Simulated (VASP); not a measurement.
# CsH (Fm-3m) in VASP: relaxation of cell and atoms with PBEsol

Aim: the relaxation of cell and atoms of CsH with PBEsol.

All numbers are computed with VASP 6.6.1; they aren't measurements. Logs are shortened: lines on timing, memory, paths and dates and some standing lists are left out, and cuts for length are marked.

## 1. The cell of the first run

Symmetry: Fm-3m, No. 225, cubic system. Conventional cell: a = 5.613 Å, b = 5.613 Å, c = 5.613 Å, α = 90.00°, β = 90.00°, γ = 90.00°. Cs (site symmetry m-3m) has 6 H at 2.81 Å within 3.7 Å. H (site symmetry m-3m) has 6 Cs at 2.81 Å within 3.7 Å.

## 2. Relaxation of cell and atoms, PBEsol

File INCAR:

```
SYSTEM = CsH
ALGO = Normal
EDIFF = 1E-7
EDIFFG = -0.01
ENCUT = 500
GGA = PS
GGA_COMPAT = .FALSE.
IBRION = 2
ISIF = 3
ISMEAR = -1
LASPH = .TRUE.
LCHARG = .FALSE.
LREAL = .FALSE.
LWAVE = .FALSE.
NELM = 120
NELMIN = 4
NSW = 100
PREC = Accurate
SIGMA = 0.03
```

File KPOINTS:

```
k-points
0
G
  6 6 6
  0 0 0
```

File POSCAR:

```
CsH
1.0
    0.0000000000      2.8067170000      2.8067170000
    2.8067170000      0.0000000000      2.8067170000
    2.8067170000      2.8067170000      0.0000000000
Cs H
1 1
Direct
    0.0000000000      0.0000000000      0.0000000000
    0.5000000000      0.5000000000      0.5000000000
```

Potentials or basis: VASP PAW PBE potentials, release 64 (Cs_sv, H).

Started as:

```bash
$ cat potpaw_PBE.64/Cs_sv/POTCAR potpaw_PBE.64/H/POTCAR > POTCAR
$ mpirun -np 1 vasp_std > vasp.out
```

OUTCAR:

```text
SYSTEM = CsH
   EDIFF = 1E-7
   EDIFFG = -0.01
   ENCUT = 500
   GGA = PS
   IBRION = 2
   ISIF = 3
   ISMEAR = -1
   LASPH = .TRUE.
   LREAL = .FALSE.
   NELM = 120
   NELMIN = 4
   NSW = 100
   PREC = Accurate

 ion  position               nearest neighbor table
   1  0.000  0.000  0.000-
   2  0.500  0.500  0.500-

  LATTYP: Found a face centered cubic cell.
 ALAT       =     5.6134340000

  Lattice vectors:

 A1 = (   0.0000000000,   2.8067170000,   2.8067170000)
 A2 = (   2.8067170000,   0.0000000000,   2.8067170000)
 A3 = (   2.8067170000,   2.8067170000,   0.0000000000)

Analysis of symmetry for initial positions (statically):
=====================================================================
 Subroutine PRICEL returns:
 Original cell was already a primitive cell.

 Routine SETGRP: Setting up the symmetry group for a
 face centered cubic supercell.

 Subroutine GETGRP returns: Found 48 space group operations
 (whereof 48 operations were pure point group operations)
 out of a pool of 48 trial point group operations.

The static configuration has the point symmetry O_h .

Analysis of symmetry for dynamics (positions and initial velocities):
=====================================================================
 Subroutine PRICEL returns:
 Original cell was already a primitive cell.

 Routine SETGRP: Setting up the symmetry group for a
 face centered cubic supercell.

 Subroutine GETGRP returns: Found 48 space group operations
 (whereof 48 operations were pure point group operations)
 out of a pool of 48 trial point group operations.

The dynamic configuration has the point symmetry O_h .

 Subroutine INISYM returns: Found 48 space group operations
 (whereof 48 operations are pure point group operations),
 and found     1 'primitive' translations

----------------------------------------------------------------------------------------

                                     Primitive cell

  volume of cell :      44.2207

  direct lattice vectors                    reciprocal lattice vectors
     0.000000000  2.806717000  2.806717000    -0.178144074  0.178144074  0.178144074
     2.806717000  0.000000000  2.806717000     0.178144074 -0.178144074  0.178144074
     2.806717000  2.806717000  0.000000000     0.178144074  0.178144074 -0.178144074

  length of vectors
     3.969297247  3.969297247  3.969297247     0.308554587  0.308554587  0.308554587

[... 61 lines left out ...]
 SYSTEM =  CsH
   PREC   = accura    normal or accurate (medium, high low for compatibility)
   ISTART =      0    job   : 0-new  1-cont  2-samecut
   ICHARG =      2    charge: 1-file 2-atom 10-const
   ISPIN  =      1    spin polarized calculation?
   LNONCOLLINEAR =      F non collinear calculations
   LSORBIT =      F    spin-orbit coupling
   LASPH  =      T    aspherical Exc in radial PAW
   ENCUT  =  500.0 eV  36.75 Ry    6.06 a.u.   7.24  7.24  7.24*2*pi/ulx,y,z
   NELM   =    120;   NELMIN=  4; NELMDL= -5     # of ELM steps
   EDIFF  = 0.1E-06   stopping-criterion for ELM
   LREAL  =      F    real-space projection
   EDIFFG = -.1E-01   stopping-criterion for IOM
   NSW    =    100    number of steps for IOM
   IBRION =      2    ionic relax: 0-MD 1-quasi-New 2-CG
   NFREE  =      1    steps in history (QN), initial steepest desc. (CG)
   ISIF   =      3    stress and relaxation
   ISYM   =      2    0-nonsym 1-usesym 2-fastsym
   POTIM  = 0.5000    time-step for ionic-motion
   TEBEG  =    0.0;   TEEND  =   0.0 temperature during run
   PSTRESS=    0.0 pullay stress
   NELECT =      10.0000    total number of electrons
   NUPDOWN=      -1.0000    fix difference up-down
   EMIN   =  10.00;   EMAX   =-10.00  energy-range for DOS
   EFERMI =   0.00;   METHOD = LEGACY
   ISMEAR =    -1;   SIGMA  =   0.03  broadening in eV -4-tet -1-fermi 0-gaus
   EFERMI_NEDOS =   21; number of points for ismear=-14 and -15
   IALGO  =     38    algorithm
   IMIX   =      4    mixing-type and parameters
     AMIX     =   0.40;   BMIX     =  1.00
     AMIX_MAG =   1.60;   BMIX_MAG =  1.00
  volume/ion in A,a.u.               =      22.11       149.21
  Fermi-wavevector in a.u.,A,eV,Ry     =   0.997393  1.884799 13.534971  0.994792
  Thomas-Fermi vector in A             =   2.129546
   LORBIT       =      0    0 simple, 1 ext, 2 COOP (PROOUT), +10 PAW based schemes
   GGA     = PS    functional components
   LHFCALC =     F    Hartree Fock is set to
   AEXX    =    0.0000 exact exchange contribution
   IVDW    =     0    specifies the selected vdW correction
   LEPSILON=     F    determine dielectric tensor
   LRPA    =     F    only Hartree local field effects (RPA)
 conjugate gradient relaxation of ions
 non-spin polarized calculation
  energy-cutoff  :      500.00
  volume of cell :       44.22
 maximum number of plane-waves:      1139
 NGX is ok and might be reduce to    30

--------------------------------------- Ionic step        1  -------------------------------------------

 number of electron      10.0000000 magnetization

 number of electron       9.9999999 magnetization

 Free energy of the ion-electron system (eV)
  ---------------------------------------------------
  ext. energy  EPLUGINS =         0.00000000
  ---------------------------------------------------
  free energy    TOTEN  =        -4.33027634 eV

  energy without entropy =       -4.33027634  energy(sigma->0) =       -4.33027634

------------------------ aborting loop because EDIFF is reached ----------------------------------------

  FORCE on cell =-STRESS in cart. coord.  units (eV):
  Direction    XX          YY          ZZ          XY          YZ          ZX
  --------------------------------------------------------------------------------------
  -------------------------------------------------------------------------------------
  Total        1.6923040      1.6923040      1.6923040      0.0000000      0.0000000      0.0000000
  in kB       61.3144849     61.3144849     61.3144849      0.0000000      0.0000000      0.0000000
  external PRESSURE =      61.3144849 kB  Pullay stress =       0.0000000 kB
[... 131 lines left out ...]
--------------------------------------- Ionic step        5  -------------------------------------------

 number of electron      10.0000003 magnetization

 Free energy of the ion-electron system (eV)
  ---------------------------------------------------
  ext. energy  EPLUGINS =         0.00000000
  ---------------------------------------------------
  free energy    TOTEN  =        -4.57860856 eV

  energy without entropy =       -4.57860856  energy(sigma->0) =       -4.57860856

 E-fermi :   1.0341     XC(G=0):  -7.6477

 val. band max:        0.3775767482   @ k =   0.5000   0.0000   0.0000
 cond. band min:       2.4102599512   @ k =   0.5000   0.0000   0.0000
 fundamental gap:      2.0326832030
 Fermi energy:         1.0341424887

 k-point     1 :       0.0000    0.0000    0.0000
  band No.  band energies     occupation
      1     -21.1183      2.00000
      2      -7.4876      2.00000
      3      -7.4876      2.00000
      4      -7.4876      2.00000
      5      -1.5569      2.00000
      6       5.4821      0.00000
      7       5.4821      0.00000
      8       5.4821      0.00000
      9       6.3980      0.00000
[... 207 lines left out ...]
  FREE ENERGIE OF THE ION-ELECTRON SYSTEM (eV)
  ---------------------------------------------------
  free  energy   TOTEN  =        -4.5786085630 eV

  energy  without entropy=       -4.5786085630  energy(sigma->0) =       -4.57860856

 reached required accuracy - stopping structural energy minimisation
```

CONTCAR:

```text
CsH
   1.00000000000000
     0.0000000000000000    3.1211117648279645    3.1211117648279645
     3.1211117648279645    0.0000000000000000    3.1211117648279645
     3.1211117648279645    3.1211117648279645   -0.0000000000000000
  Cs              H
     1     1
Direct
     0.0000000000000000    0.0000000000000000    0.0000000000000000
     0.5000000000000000    0.5000000000000000    0.5000000000000000

  0.00000000E+00  0.00000000E+00  0.00000000E+00
  0.00000000E+00  0.00000000E+00  0.00000000E+00
```

It took 30 s on 1 thread of Intel Xeon (Emerald Rapids), shared host; peak memory 0.17 GiB.

What came out:

```
Free energy                           : -4.5786 eV
Relaxed volume                        : 30.40 Å³/atom
Relaxed cell                          : a = 4.414 Å, b = 4.414 Å, c = 4.414 Å, α = 60.00°, β = 60.00°, γ = 60.00°
Space group after relaxing (to 0.1 Å) : Fm-3m (No. 225)
Energy gained by relaxing             : 124.2 meV/atom
Ionic steps                           : 5
Pressure after relaxing               : 0.0 GPa
Band gap on the k mesh                : 2.03 eV
```

The path:
```tsv
step	energy change (eV)	largest force (eV/Å)	pressure (GPa)	volume (Å³)
1	0.0000	0.0000	6.13	44.22
2	-0.1579	0.0000	3.08	49.86
3	-0.2433	0.0000	0.58	57.94
4	-0.2482	0.0000	0.09	60.32
5	-0.2483	0.0000	0.00	60.81
```

Final structure:
```yaml
crystal:
  lattice:
    - [0.00000, 3.12111, 3.12111]
    - [3.12111, 0.00000, 3.12111]
    - [3.12111, 3.12111, 0.00000]
  atoms:
    - { symbol: Cs, position: [0.00000, 0.00000, 0.00000] }
    - { symbol: H, position: [0.50000, 0.50000, 0.50000] }
```

Caveat: the volume moved by over 15 % at a fixed basis, so the end points are rough; the structure was generated, so it needn't be the stable form of CsH; the PAW data sets were made with another functional, which shifts forces and pressure a little; spin-orbit coupling is left out, which moves the levels of the heavy elements. A k mesh can miss the band edges.
